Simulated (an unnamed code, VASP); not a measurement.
## GaPtC2N2: VASP beside the unnamed code

```
Ga Pt C N
1.0
     2.97348   -0.04974   -0.12186
    -1.45766    2.58536   -0.21161
    -1.03369   -1.33827   10.53000
Ga Pt C N
1 1 2 2
Direct
  0.50000 0.50000 0.50000
  0.00000 0.00000 0.00000
  0.80813 0.80787 0.80929
  0.19187 0.19213 0.19071
  0.69266 0.69192 0.69584
  0.30734 0.30808 0.30416
```

Alike in both runs: functional PBE; k mesh 6 × 6 × 2; occupations gaussian, width 0.1 eV; no spin polarisation.

The unnamed code relaxed the structure, and its values are those at the end. VASP's run is a single point on that final structure, the one shown.

```csv
,VASP,unnamed code
version,VASP 6.6.1,unnamed code
potentials or method,"VASP PAW PBE potentials, release 64 (Ga_d, Pt_sv_GW, C_h, N_h)","scalar-relativistic, plane waves, PAW"
plane-wave cutoff (eV),1330,420
valence electrons in the cell,49,49
```

|  | VASP | unnamed code | unnamed code less VASP |
| --- | --- | --- | --- |
| gap on the k mesh at the Fermi level (eV) | none | none | - |
| pressure (GPa) | 0.0 | -0.1 | -0.06 |
| rms of the force components (eV/Å) | 0.006 | 0.005 | -0.0012 |

A gap of «none» marks a metal or a gap that the smearing closes.

The k mesh is coarse, so the values compare programs but aren't converged. Spin-orbit coupling is off throughout.

Run times:

|  | VASP | unnamed code |
| --- | --- | --- |
| wall time | not given | 64 s |
| run on | 1 core | 1 thread |
| processor | Intel Xeon Platinum 8259CL (Skylake/Cascade Lake) | Intel Xeon 6975P-C (Granite Rapids) |
| launch command | `mpirun -np 1 vasp_std > vasp.out` | `dft run input.yaml --threads 1 --pin off --max-ram 2560MiB --backend cpu --events-out ev --progress --plain --runs-dir out` |

Each time is that of a single run on a host shared with other jobs, which can slow it. The unnamed code's time covers its whole relaxation, of 11 steps. The unnamed code was a development build.
